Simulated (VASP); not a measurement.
A run of VASP 6.6.1 is set up as follows.

File INCAR:

```
SYSTEM = Si4Cl
PREC     = Accurate       ! precision mode
ENCUT    = 500            ! plane-wave cutoff, eV
EDIFF    = 1E-7           ! SCF threshold, eV
ISMEAR   = 0              ! smearing method
SIGMA    = 0.1            ! smearing width, eV
LREAL    = .False.        ! projectors in reciprocal space
LASPH    = .True.         ! aspherical terms in the spheres
NELM     = 120            ! most SCF steps
ALGO     = Normal         ! electronic algorithm
ISIF     = 3              ! what is computed and relaxed
LWAVE    = .False.        ! write WAVECAR
LCHARG   = .False.        ! write CHGCAR
GGA      = PE             ! functional
IBRION   = 2              ! ionic algorithm
NSW      = 90             ! ionic steps
EDIFFG   = -0.04          ! ionic threshold
GGA_COMPAT= .False.      
NELMIN   = 4
```

The input KPOINTS:

```
regular mesh
0
Gamma
  4 4 4
  0 0 0
```

Contents of POSCAR:

```
Si4Cl
1.0
   -2.9457009300      2.9457009300      2.9457009300
    2.9457009300     -2.9457009300      2.9457009300
    2.9457009300      2.9457009300     -2.9457009300
Si Cl
4 1
Direct
    0.0000000000      0.6305807800      0.0000000000
    0.3694192200      0.3694192200      0.3694192200
    0.0000000000      0.0000000000      0.6305807800
    0.6305807800      0.0000000000      0.0000000000
    0.0000000000      0.0000000000      0.0000000000
```

Potentials or basis: VASP PAW PBE potentials, release 64 (Si, Cl).

Launch:

```bash
$ cat potpaw_PBE.64/Si/POTCAR potpaw_PBE.64/Cl/POTCAR > POTCAR
$ mpirun -np 1 vasp_std > vasp.out
```

Task: Predict the space group after relaxing (to 0.1 Å).

Result: Im-3m (No. 229).

Task: Estimate the band gap on the k mesh.

Result: Zero (an odd number of electrons rules out a gap without spin polarisation).

Task: Predict the relaxed volume.

Result: 19.83 Å³/atom.

Task: What does it give for the relaxed cell?

Result: a = 5.051 Å, b = 5.051 Å, c = 5.051 Å, α = 109.47°, β = 109.47°, γ = 109.47°.

Final structure:
```xyz
5
Lattice="-2.9159 2.9159 2.9159 2.9159 -2.9159 2.9159 2.9159 2.9159 -2.9159" Properties=species:S:1:pos:R:3 pbc="T T T"
Si    1.4527   -1.4527    1.4527
Si    1.4633    1.4633    1.4633
Si    1.4527    1.4527   -1.4527
Si    1.4633   -1.4633    4.3686
Cl    2.9159    2.9159   -2.9159
```

Caveat: the k points lie up to 0.38 Å⁻¹ apart in the final cell, too coarse for converged energies and pressures of a metal; an odd number of electrons without spin polarisation forces a metal; a magnetic or distorted state may lie lower.

Time and hardware: the PBE cell relaxation behind this (5 atoms in its input) took 2.2 min of wall time on one MPI rank of Intel Xeon (Emerald Rapids). The host was shared with other jobs.
